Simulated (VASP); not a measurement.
# AlCu (rocksalt type) (Fm-3m) in VASP: further runs

Runs on AlCu (rocksalt type). Level: LDA. Tasks: single point.

All numbers are computed with VASP 6.6.1; they aren't measurements. Logs are shortened: lines on timing, memory, paths and dates and some standing lists are left out, and cuts for length are marked.

## Step 1: The cell of the first run

Symmetry: Fm-3m, No. 225, cubic system. Conventional cell: a = 4.038 Å, b = 4.038 Å, c = 4.038 Å, α = 90.00°, β = 90.00°, γ = 90.00°. Within 2.7 Å of Cu (site symmetry m-3m) lie 6 Al at 2.02 Å. Al (site symmetry m-3m) has 6 Cu at 2.02 Å within 2.7 Å.

## Step 2: Single point, LDA (8.23 Å³/atom)

INCAR

```
SYSTEM = AlCu
ALGO = Normal
EDIFF = 1E-6
ENCUT = 600
GGA = CA
GGA_COMPAT = .False.
ISIF = 2
ISMEAR = -1
LASPH = .True.
LCHARG = .True.
LELF = .True.
LREAL = .False.
LVHAR = .True.
LWAVE = .False.
NBANDS = 14
NELM = 120
PREC = Accurate
SIGMA = 0.08
```

KPOINTS

```
k-points
0
Gamma
  14 14 14
  0 0 0
```

POSCAR

```
AlCu
1.0
    0.0000000000      2.0189150767      2.0189150767
    2.0189150767      0.0000000000      2.0189150767
    2.0189150767      2.0189150767      0.0000000000
Cu Al
1 1
Direct
    0.0000000000      0.0000000000      0.0000000000
    0.5000000000      0.5000000000      0.5000000000
```

Potentials or basis: VASP PAW LDA potentials, release 64 (Cu, Al).

On the command line:

```bash
> cat potpaw_LDA.64/Cu/POTCAR potpaw_LDA.64/Al/POTCAR > POTCAR
> mpirun -np 1 vasp_std > vasp.out
```

OUTCAR:

```text
SYSTEM = AlCu
   EDIFF = 1E-6
   ENCUT = 600
   GGA = CA
   ISIF = 2
   ISMEAR = -1
   LASPH = .True.
   LREAL = .False.
   NELM = 120
   PREC = Accurate

 ion  position               nearest neighbor table
   1  0.000  0.000  0.000-   2 2.02   2 2.02   2 2.02   2 2.02   2 2.02   2 2.02
   2  0.500  0.500  0.500-   1 2.02   1 2.02   1 2.02   1 2.02   1 2.02   1 2.02

  LATTYP: Found a face centered cubic cell.
 ALAT       =     4.0378301534

  Lattice vectors:

 A1 = (   0.0000000000,   2.0189150767,   2.0189150767)
 A2 = (   2.0189150767,   0.0000000000,   2.0189150767)
 A3 = (   2.0189150767,   2.0189150767,   0.0000000000)

Analysis of symmetry for initial positions (statically):
=====================================================================
 Subroutine PRICEL returns:
 Original cell was already a primitive cell.

 Routine SETGRP: Setting up the symmetry group for a
 face centered cubic supercell.

 Subroutine GETGRP returns: Found 48 space group operations
 (whereof 48 operations were pure point group operations)
 out of a pool of 48 trial point group operations.

The static configuration has the point symmetry O_h .

Analysis of symmetry for dynamics (positions and initial velocities):
=====================================================================
 Subroutine PRICEL returns:
 Original cell was already a primitive cell.

 Routine SETGRP: Setting up the symmetry group for a
 face centered cubic supercell.

 Subroutine GETGRP returns: Found 48 space group operations
 (whereof 48 operations were pure point group operations)
 out of a pool of 48 trial point group operations.

The dynamic configuration has the point symmetry O_h .

 Subroutine INISYM returns: Found 48 space group operations
 (whereof 48 operations are pure point group operations),
 and found     1 'primitive' translations

----------------------------------------------------------------------------------------

                                     Primitive cell

  volume of cell :      16.4583

  direct lattice vectors                    reciprocal lattice vectors
     0.000000000  2.018915077  2.018915077    -0.247657767  0.247657767  0.247657767
     2.018915077  0.000000000  2.018915077     0.247657767 -0.247657767  0.247657767
     2.018915077  2.018915077  0.000000000     0.247657767  0.247657767 -0.247657767

  length of vectors
     2.855177083  2.855177083  2.855177083     0.428955836  0.428955836  0.428955836

  position of ions in fractional coordinates (direct lattice)
     0.000000000  0.000000000  0.000000000
     0.500000000  0.500000000  0.500000000

  ion indices of the primitive-cell ions
   primitive index   ion index
                 1           1
                 2           2

----------------------------------------------------------------------------------------

 KPOINTS: k-points

Automatic generation of k-mesh.
 Grid dimensions read from file:
 generate k-points for:   14   14   14

 Generating k-lattice:

  Cartesian coordinates                     Fractional coordinates (reciprocal lattice)
    -0.017689841  0.017689841  0.017689841     0.071428571  0.000000000  0.000000000
     0.017689841 -0.017689841  0.017689841     0.000000000  0.071428571  0.000000000
     0.017689841  0.017689841 -0.017689841     0.000000000  0.000000000  0.071428571

  Length of vectors
     0.030639703  0.030639703  0.030639703

  Shift w.r.t. Gamma in fractional coordinates (k-lattice)
     0.000000000  0.000000000  0.000000000

 Subroutine IBZKPT returns following result:
 ===========================================

 Found    104 irreducible k-points:

 Following reciprocal coordinates:
            Coordinates               Weight
  0.000000  0.000000  0.000000      1.000000
  0.071429  0.000000  0.000000      8.000000
  0.142857  0.000000  0.000000      8.000000
  0.214286  0.000000  0.000000      8.000000
  0.285714  0.000000  0.000000      8.000000
  0.357143  0.000000  0.000000      8.000000
[... 16 lines left out ...]
  0.214286  0.142857  0.000000     24.000000
  0.285714  0.142857  0.000000     24.000000
 [... further k-points ...]
   k-points           NKPTS =    104   k-points in BZ     NKDIM =    104   number of bands    NBANDS=     14
   number of dos      NEDOS =    301   number of ions     NIONS =      2
   total plane-waves  NPLWV =  13824
   dimension x,y,z NGX =    24 NGY =   24 NGZ =   24
   dimension x,y,z NGXF=    48 NGYF=   48 NGZF=   48
   ions per type =               1   1
   NGX,Y,Z   is equivalent  to a cutoff of  13.97, 13.97, 13.97 a.u.
   NGXF,Y,Z  is equivalent  to a cutoff of  27.95, 27.95, 27.95 a.u.
 SYSTEM =  AlCu
   PREC   = accura    normal or accurate (medium, high low for compatibility)
   ISTART =      0    job   : 0-new  1-cont  2-samecut
   ICHARG =      2    charge: 1-file 2-atom 10-const
   ISPIN  =      1    spin polarized calculation?
   LNONCOLLINEAR =      F non collinear calculations
   LSORBIT =      F    spin-orbit coupling
   LASPH  =      T    aspherical Exc in radial PAW
   ENCUT  =  600.0 eV  44.10 Ry    6.64 a.u.   5.70  5.70  5.70*2*pi/ulx,y,z
   NELM   =    120;   NELMIN=  2; NELMDL= -5     # of ELM steps
   EDIFF  = 0.1E-05   stopping-criterion for ELM
   LREAL  =      F    real-space projection
   EDIFFG = 0.1E-04   stopping-criterion for IOM
   NSW    =      0    number of steps for IOM
   IBRION =     -1    ionic relax: 0-MD 1-quasi-New 2-CG
   NFREE  =      0    steps in history (QN), initial steepest desc. (CG)
   ISIF   =      2    stress and relaxation
   ISYM   =      2    0-nonsym 1-usesym 2-fastsym
   POTIM  = 0.5000    time-step for ionic-motion
   TEBEG  =    0.0;   TEEND  =   0.0 temperature during run
   PSTRESS=    0.0 pullay stress
   NELECT =      14.0000    total number of electrons
   NUPDOWN=      -1.0000    fix difference up-down
   EMIN   =  10.00;   EMAX   =-10.00  energy-range for DOS
   EFERMI =   0.00;   METHOD = LEGACY
   ISMEAR =    -1;   SIGMA  =   0.08  broadening in eV -4-tet -1-fermi 0-gaus
   EFERMI_NEDOS =   21; number of points for ismear=-14 and -15
   IALGO  =     38    algorithm
   IMIX   =      4    mixing-type and parameters
     AMIX     =   0.40;   BMIX     =  1.00
     AMIX_MAG =   1.60;   BMIX_MAG =  1.00
  volume/ion in A,a.u.               =       8.23        55.53
  Fermi-wavevector in a.u.,A,eV,Ry     =   1.551158  2.931264 32.736871  2.406092
  Thomas-Fermi vector in A             =   2.655718
   LORBIT       =      0    0 simple, 1 ext, 2 COOP (PROOUT), +10 PAW based schemes
   GGA     = CA    functional components
   LHFCALC =     F    Hartree Fock is set to
   AEXX    =    0.0000 exact exchange contribution
   IVDW    =     0    specifies the selected vdW correction
   LEPSILON=     F    determine dielectric tensor
   LRPA    =     F    only Hartree local field effects (RPA)
 non-spin polarized calculation
  energy-cutoff  :      600.00
  volume of cell :       16.46
 maximum number of plane-waves:       568
   NGX = 11   NGY = 11   NGZ = 11

 number of electron      14.0000005 magnetization

 Free energy of the ion-electron system (eV)
  ---------------------------------------------------
  ext. energy  EPLUGINS =         0.00000000
  ---------------------------------------------------
  free energy    TOTEN  =        -3.17423283 eV

  energy without entropy =       -3.16449915  energy(sigma->0) =       -3.16936599

 E-fermi :  16.1292     XC(G=0): -14.2129

 val. band max:       16.1233665633   @ k =   0.5000   0.3571   0.1429
 cond. band min:      16.1318868332   @ k =  -0.2143   0.2143   0.0714
 fundamental gap:      0.0085202699
 Fermi energy:        16.1292132248

 k-point     1 :       0.0000    0.0000    0.0000
  band No.  band energies     occupation
      1       0.6981      2.00000
      2       8.8083      2.00000
      3       8.8083      2.00000
      4       8.8083      2.00000
      5       8.9804      2.00000
      6       8.9804      2.00000
      7      25.8165      0.00000
      8      25.8165      0.00000
      9      25.8165      0.00000
     10      27.7068      0.00000
     11      27.7068      0.00000
     12      27.7068      0.00000
     13      28.0251      0.00000
     14      34.2963      0.00000

 k-point     2 :       0.0714    0.0000    0.0000
  band No.  band energies     occupation
      1       0.8434      2.00000
      2       8.7645      2.00000
      3       8.8377      2.00000
      4       8.8377      2.00000
      5       8.9809      2.00000
      6       8.9809      2.00000
      7      24.0917      0.00000
      8      25.4558      0.00000
      9      25.4558      0.00000
     10      27.2236      0.00000
     11      28.2244      0.00000
     12      28.2244      0.00000
     13      30.2135      0.00000
     14      32.9703      0.00000

 k-point     3 :       0.1429    0.0000    0.0000
  band No.  band energies     occupation
      1       1.2745      2.00000
      2       8.6426      2.00000
      3       8.8385      2.00000
      4       8.8385      2.00000
      5       9.0679      2.00000
      6       9.0679      2.00000
      7      21.4490      0.00000
      8      24.8270      0.00000
      9      24.8270      0.00000
     10      27.2263      0.00000
     11      29.2640      0.00000
     12      29.2640      0.00000
     13      31.2977      0.00000
     14      31.2977      0.00000

 k-point     4 :       0.2143    0.0000    0.0000
  band No.  band energies     occupation
      1       1.9758      2.00000
      2       8.4662      2.00000
      3       8.7679      2.00000
      4       8.7679      2.00000
      5       9.2759      2.00000
      6       9.2759      2.00000
      7      18.8341      0.00000
      8      24.2144      0.00000
      9      24.2144      0.00000
     10      27.2573      0.00000
     11      29.4227      0.00000
     12      29.4227      0.00000
     13      31.0166      0.00000
     14      31.0166      0.00000

 k-point     5 :       0.2857    0.0000    0.0000
  band No.  band energies     occupation
      1       2.9144      2.00000
      2       8.2604      2.00000
      3       8.6796      2.00000
      4       8.6796      2.00000
      5       9.5327      2.00000
      6       9.5327      2.00000
      7      16.3912      0.07293
      8      23.6623      0.00000
      9      23.6623      0.00000
     10      27.2459      0.00000
     11      28.3574      0.00000
[... 276 lines left out ...]
 k-point    22 :       0.1429    0.1429    0.0000
  band No.  band energies     occupation
      1       1.4647      2.00000
      2       8.5401      2.00000
      3       8.8120      2.00000
      4       9.0226      2.00000
      5       9.0226      2.00000
      6       9.0796      2.00000
      7      22.6875      0.00000
      8      22.6875      0.00000
      9      24.5720      0.00000
     10      25.3448      0.00000
     11      27.8664      0.00000
     12      31.0102      0.00000
     13      31.0102      0.00000
     14      32.9066      0.00000

 k-point    23 :       0.2143    0.1429    0.0000
  band No.  band energies     occupation
      1       1.9786      2.00000
      2       8.3989      2.00000
      3       8.7086      2.00000
      4       9.0039      2.00000
      5       9.1730      2.00000
      6       9.2666      2.00000
      7      20.7084      0.00000
      8      21.8846      0.00000
      9      24.3718      0.00000
     10      25.4585      0.00000
     11      26.6044      0.00000
     12      31.3850      0.00000
     13      31.8691      0.00000
     14      34.2894      0.00000

 k-point    24 :       0.2857    0.1429    0.0000
  band No.  band energies     occupation
      1       2.7482      2.00000
      2       8.2334      2.00000
      3       8.5842      2.00000
      4       8.9290      2.00000
      5       9.4032      2.00000
      6       9.5270      2.00000
      7      18.2321      0.00000
      8      21.2849      0.00000
      9      23.5797      0.00000
     10      25.0169      0.00000
     11      27.5131      0.00000
     12      31.3939      0.00000
     13      31.7057      0.00000
     14      34.5610      0.00000

 [... further k-points ...]
[... 5 lines left out ...]
  --------------------------------------------------------------------------------------
  -------------------------------------------------------------------------------------
  Total       21.6492119     21.6492119     21.6492119     -0.0000000     -0.0000000      0.0000000
  in kB     2107.5045686   2107.5045686   2107.5045686     -0.0000000     -0.0000000      0.0000000
  external PRESSURE =    2107.5045686 kB  Pullay stress =       0.0000000 kB

 VOLUME and BASIS-vectors are now :
 -----------------------------------------------------------------------------
  energy-cutoff  :      600.00
  volume of cell :       16.46
      direct lattice vectors                 reciprocal lattice vectors
     0.000000000  2.018915077  2.018915077    -0.247657767  0.247657767  0.247657767
     2.018915077  0.000000000  2.018915077     0.247657767 -0.247657767  0.247657767
     2.018915077  2.018915077  0.000000000     0.247657767  0.247657767 -0.247657767

 POSITION                                       TOTAL-FORCE (eV/Angst)
 -----------------------------------------------------------------------------------
      0.00000      0.00000      0.00000         0.000000      0.000000     -0.000000
      2.01892      2.01892      2.01892        -0.000000     -0.000000      0.000000
 -----------------------------------------------------------------------------------
    total drift:                                0.000000     -0.000000     -0.000000

  FREE ENERGIE OF THE ION-ELECTRON SYSTEM (eV)
  ---------------------------------------------------
  free  energy   TOTEN  =        -3.1742328317 eV

  energy  without entropy=       -3.1644991498  energy(sigma->0) =       -3.16936599
```

Wall time 37 s (1 thread of AMD EPYC (Zen 4), shared host); peak memory 0.12 GiB.

What came out:

* Free energy: -3.1742 eV
* Pressure: 210.8 GPa
* Band gap on the k mesh: zero (bands 7 and 8 overlap by 11.97 eV)

Caveat: the cell stands under pressure.

## Step 3: Single point, LDA (14.96 Å³/atom)

This run uses another cell than the first one, of 14.96 Å³/atom.

INCAR

```
SYSTEM = AlCu
  PREC = Accurate
  ENCUT = 600
  EDIFF = 1E-6
  ISMEAR = -1
  SIGMA = 0.08
  LREAL = .FALSE.
  LASPH = .TRUE.
  NELM = 120
  ALGO = Normal
  ISIF = 2
  LWAVE = .FALSE.
  LCHARG = .FALSE.
  GGA = CA
  NBANDS = 14
  GGA_COMPAT = .FALSE.
```

KPOINTS

```
regular mesh
0
G
  14 14 14
  0 0 0
```

POSCAR

```
AlCu
1.0
    0.0000000000      2.4641311646      2.4641311646
    2.4641311646      0.0000000000      2.4641311646
    2.4641311646      2.4641311646      0.0000000000
Cu Al
1 1
Direct
    0.0000000000      0.0000000000      0.0000000000
    0.5000000000      0.5000000000      0.5000000000
```

Potentials or basis: VASP PAW LDA potentials, release 64 (Cu, Al).

On the command line:

```bash
> cat potpaw_LDA.64/Cu/POTCAR potpaw_LDA.64/Al/POTCAR > POTCAR
> mpirun -np 1 vasp_std > vasp.out
```

Wall time 35 s (1 thread of Intel Xeon 8481C, shared host); peak memory 0.18 GiB.

It converged, with:

```
Free energy            : -8.4198 eV
Pressure               : 0.3 GPa
Band gap on the k mesh : zero (bands 7 and 8 overlap by 7.31 eV)
```

Levels at points of the mesh, in eV from the Fermi level:
```
           k point  band 3  band 4  band 5  band 6  band 7  band 8  band 9  band 10  band 11  band 12
(0.00, 0.00, 0.00)   -3.85   -3.83   -3.83   -3.83    5.75    5.75    5.75     9.49     9.49     9.49
(0.50, 0.00, 0.00)   -4.15   -4.15   -3.42   -3.42   -2.75    5.73    5.73     6.62     6.62     7.98
(0.50, 0.50, 0.00)   -3.77   -3.66   -3.31   -3.31   -1.98    1.07    1.07     3.86     5.33    17.12
```

## Step 4: Single point, LDA (14.06 Å³/atom)

This run uses another cell than the first one, of 14.06 Å³/atom.

INCAR

```
PREC     = Accurate       # precision mode
ENCUT    = 600            # plane-wave cutoff, eV
EDIFF    = 1E-6           # SCF threshold, eV
ISMEAR   = -1             # smearing method
SIGMA    = 0.08           # smearing width, eV
LREAL    = F              # projectors in reciprocal space
LASPH    = T              # aspherical terms in the spheres
NELM     = 120            # most SCF steps
ALGO     = Normal         # electronic algorithm
ISIF     = 2              # what is computed and relaxed
LWAVE    = F              # write WAVECAR
LCHARG   = F              # write CHGCAR
NBANDS   = 14             # bands
GGA_COMPAT= F
```

KPOINTS

```
Automatic mesh
0
Gamma
  14 14 14
```

POSCAR

```
AlCu
1.0
    0.0000000000      2.4138286589      2.4138286589
    2.4138286589      0.0000000000      2.4138286589
    2.4138286589      2.4138286589      0.0000000000
Cu Al
1 1
Direct
    0.0000000000      0.0000000000      0.0000000000
    0.5000000000      0.5000000000      0.5000000000
```

On the command line:

```bash
> cat potpaw_LDA.64/Cu/POTCAR potpaw_LDA.64/Al/POTCAR > POTCAR
> mpirun -np 1 vasp_std > vasp.out
```

It took 29 s on 1 thread of Intel Xeon 8481C, shared host; peak memory 0.18 GiB.

It converged, with:

* Free energy: -8.3799 eV
* Pressure: 7.1 GPa
* Band gap on the k mesh: zero (bands 7 and 8 overlap by 7.63 eV)

Levels at points of the mesh, in eV from the Fermi level:
```csv
k point,band 4,band 5,band 6,band 7,band 8,band 9,band 10,band 11
"(0.00, 0.00, 0.00)",-4.09,-4.09,-4.09,6.06,6.06,6.06,9.70,9.70
"(0.50, 0.00, 0.00)",-4.41,-3.63,-3.63,-2.87,5.83,5.83,6.97,6.97
"(0.50, 0.50, 0.00)",-3.88,-3.51,-3.51,-2.03,1.06,1.06,4.28,5.38
```

Caveat: the cell stands under pressure.

## Step 5: Overview

| cell | gap on the mesh (eV) | pressure (GPa) |
| --- | --- | --- |
| a = 2.855 Å, angles 60.0°, 2 atoms | none | 210.8 |
| a = 3.485 Å, angles 60.0°, 2 atoms | none | 0.3 |
| a = 3.414 Å, angles 60.0°, 2 atoms | none | 7.1 |

Alike in all rows: task single point; level LDA; potentials or basis VASP PAW LDA potentials, release 64 (Cu, Al); no spin polarisation; k mesh 14 × 14 × 14; cutoff (eV) 600; smearing fermi-dirac 0.08 eV.

Caveats: the cell stands under pressure (at least some runs).

Absolute energies hang on the potentials; compare differences alone.

The gap in the log of VASP goes by the Fermi energy; the results here count the filled bands.